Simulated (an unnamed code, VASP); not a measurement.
**CdH3: VASP beside the unnamed code**

File INCAR:

```
ALGO = Normal ; EDIFF = 1E-6
EDIFFG = -0.04 ; ENCUT = 600
GGA = PE ; IBRION = 2
ISIF = 3 ; ISMEAR = 0
LASPH = T ; LCHARG = F
LREAL = F ; LWAVE = F
NELM = 60 ; NSW = 90
PREC = Accurate ; SIGMA = 0.1
```

File KPOINTS:

```
k-points
0
Gamma
  6 6 6
```

Contents of POSCAR:

```
CdH3
1.0
    3.4514180652      0.0000000000      0.0000000000
    0.0000000000      3.4514180652      0.0000000000
    0.0000000000      0.0000000000      3.4514180652
Cd H
1 3
Direct
    0.0000000000      0.0000000000      0.0000000000
    0.0000000000      0.5000000000      0.5000000000
    0.5000000000      0.0000000000      0.5000000000
    0.5000000000      0.5000000000      0.0000000000
```

Input for the unnamed code:

```yaml
crystal:
  lattice:
    - [3.4514180652, 0.0, 0.0]
    - [0.0, 3.4514180652, 0.0]
    - [0.0, 0.0, 3.4514180652]
  atoms:
    - { symbol: Cd, position: [0.0, 0.0, 0.0] }
    - { symbol: H, position: [0.0, 0.5, 0.5] }
    - { symbol: H, position: [0.5, 0.0, 0.5] }
    - { symbol: H, position: [0.5, 0.5, 0.0] }
basis:
  ecutwfc: 420
kpoints:
  mp_grid: { grid: [6, 6, 6] }
hamiltonian:
  xc: pbe
scf:
  occupations: { method: gaussian, width: 0.1 }
  lower_state_search: "off"
output:
  forces: true
  stress: true
  eigenvalues: true
relax:
  adjacent_minimum: "off"
  f_tol: 0.04
  max_steps: 70
  cell: { stress_tol: 0.4 }
```

Alike in both runs: task relaxation of cell and atoms; functional PBE; k mesh 6 × 6 × 6; occupations gaussian, width 0.1 eV; no spin polarisation.

|  | VASP | unnamed code |
| --- | --- | --- |
| version | VASP 6.6.1 | unnamed code |
| potentials or method | VASP PAW PBE potentials, release 64 (Cd, H), cutoff 600 eV | scalar-relativistic, plane waves, PAW |
| valence electrons in the cell | 15 | 23 |

```tsv
	VASP	unnamed code	unnamed code less VASP
gap on the k mesh at the Fermi level, each at its own relaxed structure (eV)	none	none	-
relaxed volume (Å³/atom)	8.50	8.50	+0.005
relaxed cell length with the largest relative difference (Å)	3.239	3.240	+0.0006
```

A gap of «none» marks a metal or a gap that the smearing closes. VASP's potentials hold 15 valence electrons a cell and the unnamed code's 23, so a difference there can come from the potentials and not from the codes.

Noted on VASP's run: the volume moved by over 15 %.

Time and hardware:

- unnamed code: 6.9 s of wall time on 1 thread of an AMD EPYC 7R43 (Zen 3), started by `dft run input.yaml --threads 1 --pin off --max-ram 2560MiB --backend cpu --events-out ev --progress --plain --runs-dir out`.

Each run was timed once on a host shared with other jobs, which can slow it. The unnamed code's time covers its whole relaxation, of 5 steps. The unnamed code was a development build.
